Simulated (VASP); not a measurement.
A run of VASP 6.6.1 is set up as follows.

INCAR

```
PREC     = Accurate       # precision mode
ENCUT    = 600            # plane-wave cutoff, eV
EDIFF    = 1E-6           # SCF threshold, eV
ISMEAR   = -1             # smearing method
SIGMA    = 0.05           # smearing width, eV
LREAL    = F              # projectors in reciprocal space
LASPH    = T              # aspherical terms in the spheres
NELM     = 120            # most SCF steps
ALGO     = Normal         # electronic algorithm
ISIF     = 2              # what is computed and relaxed
LWAVE    = F              # write WAVECAR
LCHARG   = F              # write CHGCAR
NBANDS   = 46             # bands
GGA_COMPAT= F
```

The input KPOINTS:

```
regular mesh
0
Gamma
  9 6 4
```

Contents of POSCAR:

```
TiO2
1.0
    2.9682645463      0.0000000000      0.0000000000
    0.0002080834      4.7076067549      0.0000000000
    1.4835696211      0.2423534620      7.0834647979
Ti O
3 6
Direct
    0.0033718700      0.0003888100      0.0007031900
    0.3446402100      0.4802596500      0.3169598700
    0.6617081400      0.5204743600      0.6844963600
    0.4400381600      0.1854376900      0.1285388000
    0.7779263400      0.2977287500      0.4518780700
    0.1012362400      0.3089534200      0.8062432200
    0.9064972100      0.6918369900      0.1951715700
    0.2294071500      0.7030072800      0.5495147300
    0.5680256700      0.8153000600      0.8728271800
```

Potentials or basis: VASP PAW LDA potentials, release 64 (Ti_sv, O).

The run is started by

```bash
$ cat potpaw_LDA.64/Ti_sv/POTCAR potpaw_LDA.64/O/POTCAR > POTCAR
$ mpirun -np 1 vasp_std > vasp.out
```

(1) Estimate the largest force.

(2) Predict the pressure.

(3) What does it give for the band gap on the k mesh?

Answers

(1) 0.417 eV/Å.

(2) -7.8 GPa.

(3) 2.16 eV (least direct gap 2.22 eV).

Caveat: the cell stands under tension.

Timing: a run of the LDA single point behind this (9 atoms in its input) took 11 min (wall time) on one MPI rank of Intel Xeon Platinum 8259CL (Skylake/Cascade Lake). The host was shared with other jobs, which can slow a run.
